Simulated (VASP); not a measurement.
# PtS2: single point with PBE+D3(BJ)

System: PtS2, a slab with vacuum.

```xyz
3
Lattice="3.6830 0.0000 0.0000 -1.8415 3.1896 0.0000 0.0000 0.0000 32.0000" Properties=species:S:1:pos:R:3 pbc="T T T"
Pt    0.0000    0.0000   16.0000
S     0.0000    2.1264   17.1775
S     1.8415    1.0632   14.8225
```

```
Program                : VASP 6.6.1
Task                   : single point
Functional             : PBE
Dispersion             : D3(BJ)
Potentials or basis    : VASP PAW PBE potentials, release 64 (Pt, S)
Cutoff                 : 400 eV
k mesh                 : 9 × 9 × 1
Occupations            : gaussian, width 0.02 eV
Spin                   : no spin polarisation
Dipole correction      : yes
Further INCAR settings : ALGO = Normal; EDIFF = 1e-06; NBANDS = 18; NELMDL = -8
```

| Quantity | Value |
| --- | --- |
| Largest force | 0.181 eV/Å |
| Band gap on the k mesh | 1.65 eV (least direct gap 1.66 eV) |
| Dispersion energy per atom | -0.257 eV |

Forces in eV/Å, atoms in the order of the input:
```
Pt   0.000  0.000  0.000
S    0.000  0.000 -0.181
S    0.000  0.000  0.181
```

Levels at points of the mesh, in eV from the valence-band top:
```tsv
k point	band 7	band 8	band 9	band 10	band 11	band 12	band 13	band 14	band 15	band 16
(0.00, 0.00, 0.00)	-2.71	-0.65	-0.52	-0.41	-0.41	3.03	3.03	5.28	5.83	6.16
```

It took 64 s on 1 thread of Intel Xeon 8481C (shared host), peak memory 0.33 GiB.

Caveat: spin-orbit coupling is left out, which moves the levels of the heavy elements.
